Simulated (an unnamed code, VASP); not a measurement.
One calculation of InSb3, two programs

```
In Sb
1.0
     0.00000    3.66207    3.44234
     3.66207    0.00000    3.44234
     3.66207    3.66207    0.00000
In Sb
1 3
Direct
  0.00000 0.00000 0.00000
  0.25000 0.25000 0.25000
  0.75000 0.75000 0.75000
  0.50000 0.50000 0.50000
```

Change from the starting cell: strain -0.0600 x Voigt [0, 0, 1, 0, 0, 0], atoms carried along.

Alike in both runs: task single point; functional PBEsol; dispersion D3(BJ); k mesh 12 × 12 × 12; occupations gaussian, width 0.15 eV; no spin polarisation.

|  | VASP | unnamed code |
| --- | --- | --- |
| version | VASP 6.6.1 | unnamed code |
| potentials or method | VASP PAW PBE potentials, release 64 (In_d, Sb) | scalar-relativistic, plane waves, PAW |
| plane-wave cutoff (eV) | 520 | 420 |
| valence electrons in the cell | 28 | 58 |

|  | VASP | unnamed code | unnamed code less VASP |
| --- | --- | --- | --- |
| gap on the k mesh at the Fermi level (eV) | none | none | - |
| pressure (GPa) | 5.7 | 5.6 | -0.10 |
| traceless stress, the component that is largest in VASP (GPa) | 1.01 | 1.00 | -0.008 |

VASP's potentials were made for PBE, not for PBEsol. A gap of «none» marks a metal or a gap that the smearing closes. VASP's potentials hold 28 valence electrons a cell and the unnamed code's 58, so a difference there can come from the potentials and not from the codes.

Neither program's run includes spin-orbit coupling.

Time and hardware:

- unnamed code: 8.6 s of wall time on 1 thread of an AMD EPYC 9R45 (Zen 5), started by `dft run input.yaml --threads 1 --pin off --max-ram 2560MiB --backend cpu --events-out ev --progress --plain --runs-dir out`.

Each time is that of a single run on a host shared with other jobs, which can slow it. A run may also have computed things that aren't shown. The unnamed code was a development build. These times show the scale of the cost.
